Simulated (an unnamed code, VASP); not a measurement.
**One calculation of BaTiO3, two programs**

Contents of INCAR:

```
PREC = Accurate ; ENCUT = 600
EDIFF = 1E-7 ; ISMEAR = 0
SIGMA = 0.05 ; LREAL = F
LASPH = T ; NELM = 120
ALGO = Normal ; ISIF = 3
LWAVE = F ; LCHARG = F
GGA = PE ; IBRION = 2
NSW = 80 ; EDIFFG = -0.01
GGA_COMPAT = F ; NELMIN = 4
```

KPOINTS

```
regular mesh
0
Gamma
  8 8 8
```

The input POSCAR:

```
BaTiO3
1.0
    3.9998000000      0.0000000000      0.0000000000
    0.0000000000      3.9998000000      0.0000000000
    0.0000000000      0.0000000000      4.0180000000
Ba Ti O
1 1 3
Direct
    0.0000000000      0.0000000000      0.0000000000
    0.5000000000      0.5000000000      0.4900000000
    0.5000000000      0.5000000000      0.0190000000
    0.5000000000      0.0000000000      0.5170000000
    0.0000000000      0.5000000000      0.5170000000
```

Input for the unnamed code:

```yaml
crystal:
  lattice:
    - [3.9998, 0.0, 0.0]
    - [0.0, 3.9998, 0.0]
    - [0.0, 0.0, 4.018]
  atoms:
    - { symbol: Ba, position: [0.0, 0.0, 0.0] }
    - { symbol: Ti, position: [0.5, 0.5, 0.49] }
    - { symbol: O, position: [0.5, 0.5, 0.019] }
    - { symbol: O, position: [0.5, 0.0, 0.517] }
    - { symbol: O, position: [0.0, 0.5, 0.517] }
basis:
  ecutwfc: 420
  ecutrho_ratio: 4
kpoints:
  mp_grid: { grid: [8, 8, 8] }
hamiltonian:
  xc: pbe
scf:
  occupations: { method: gaussian, width: 0.05 }
output:
  forces: true
  stress: true
  eigenvalues: true
relax:
  f_tol: 0.01
  max_steps: 60
  cell: { stress_tol: 0.04 }
```

Alike in both runs: task relaxation of cell and atoms; functional PBE; k mesh 8 × 8 × 8; occupations gaussian, width 0.05 eV; no spin polarisation.

|  | VASP | unnamed code |
| --- | --- | --- |
| version | VASP 6.6.1 | unnamed code |
| potentials or method | VASP PAW PBE potentials, release 64 (Ba_sv, Ti_sv, O) | scalar-relativistic, plane waves, PAW |
| plane-wave cutoff (eV) | 600 | 420 |
| valence electrons in the cell | 40 | 40 |

VASP gave:

* gap on the k mesh at the Fermi level, each at its own relaxed structure (eV): 1.77
* relaxed volume (Å³/atom): 13.47
* relaxed length of the cell vector where the two differ most in proportion (Å): 4.216

Problem. Estimate the unnamed code's values.

Solution. gap on the k mesh at the Fermi level, each at its own relaxed structure (eV): 1.84; relaxed volume (Å³/atom): 13.35; relaxed length of the cell vector where the two differ most in proportion (Å): 4.202.

Neither program's run includes spin-orbit coupling.

Time and hardware:

- unnamed code: 6.0 min of wall time on 1 thread of an Arm Neoverse N1, started by `dft run input.yaml --threads 1 --pin off --max-ram 2560MiB --backend cpu --events-out ev --progress --plain --runs-dir out`.

Each run was timed once on a host shared with other jobs, which can slow it. The unnamed code's time covers its whole relaxation, of 14 steps. The unnamed code was a development build. These times show the scale of the cost.
